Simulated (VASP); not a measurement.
## SiO2: single point with PBEsol

SiO2:

```
CELL_PARAMETERS angstrom
5.07972 0.00000 0.00000
-2.53986 4.39916 0.00000
0.00000 0.00000 5.55901
ATOMIC_POSITIONS crystal
Si 0.50000 0.00000 0.00094
Si 0.50000 0.50000 0.33318
Si 0.00000 0.50000 0.66588
O 0.42070 0.20346 0.17585
O 0.20104 0.41852 0.48905
O 0.79774 0.20491 0.83510
O 0.57930 0.79654 0.17585
O 0.79896 0.58148 0.48905
O 0.20226 0.79509 0.83510
```

This cell differs from its parent crystal: atoms displaced along a vibrational mode.

```json
{
 "Program": "VASP 6.6.1",
 "Task": "single point",
 "Functional": "PBEsol",
 "Potentials or basis": "VASP PAW PBE potentials, release 64 (Si, O)",
 "Cutoff": "600 eV",
 "k mesh": "6 × 6 × 4",
 "Occupations": "gaussian, width 0.05 eV",
 "Spin": "no spin polarisation",
 "Dipole correction": "no",
 "Further INCAR settings": "ALGO = Normal; EDIFF = 1e-06; NBANDS = 34"
}
```

The pressure is 0.2 GPa, the largest force is 0.624 eV/Å and the band gap on the k mesh is 5.43 eV (least direct gap 5.64 eV).

Forces on the atoms (eV/Å):
```
Si   0.000  0.000 -0.047
Si   0.000  0.000  0.021
Si   0.000  0.000  0.024
O   -0.320  0.155 -0.417
O    0.351 -0.126  0.501
O   -0.290  0.104 -0.083
O    0.320 -0.155 -0.417
O   -0.351  0.126  0.501
O    0.290 -0.104 -0.083
```

Stress tensor (GPa, compression positive):
```
 0.72 -1.17  0.00
-1.17 -0.11  0.00
 0.00  0.00  0.10
```

Levels at points of the mesh, in eV from the valence-band top:
```csv
k point,band 20,band 21,band 22,band 23,band 24,band 25,band 26,band 27,band 28,band 29
"(0.00, 0.00, 0.00)",-1.18,-0.91,-0.57,-0.50,-0.22,5.43,8.65,8.78,8.87,9.07
"(0.50, 0.00, 0.00)",-1.33,-1.23,-1.09,-0.34,-0.06,7.48,8.35,9.19,9.38,9.39
"(0.00, 0.50, 0.00)",-1.29,-1.22,-1.07,-0.37,-0.06,7.45,8.32,9.23,9.35,9.42
"(0.50, 0.50, 0.00)",-1.18,-1.07,-1.00,-0.50,-0.06,7.35,8.17,9.38,9.48,9.62
"(0.00, 0.00, 0.50)",-1.88,-1.19,-0.33,-0.14,0.00,7.00,7.49,8.29,9.48,9.57
"(0.50, 0.00, 0.50)",-1.37,-0.98,-0.77,-0.69,-0.35,8.39,8.69,8.70,9.28,9.88
"(0.00, 0.50, 0.50)",-1.37,-1.00,-0.79,-0.69,-0.36,8.31,8.72,8.73,9.38,9.77
"(0.50, 0.50, 0.50)",-1.40,-1.01,-0.80,-0.77,-0.47,8.01,8.94,9.13,9.29,9.42
```

Wall time 5 min on 1 thread of Oxide Virtual Turin-like Processor, on a shared host, peak memory 0.38 GiB.

Caveat: the cell differs from its parent crystal (atoms displaced along a vibrational mode); the PAW data sets were made with another functional, which shifts forces and pressure a little. A k mesh can miss the band edges.
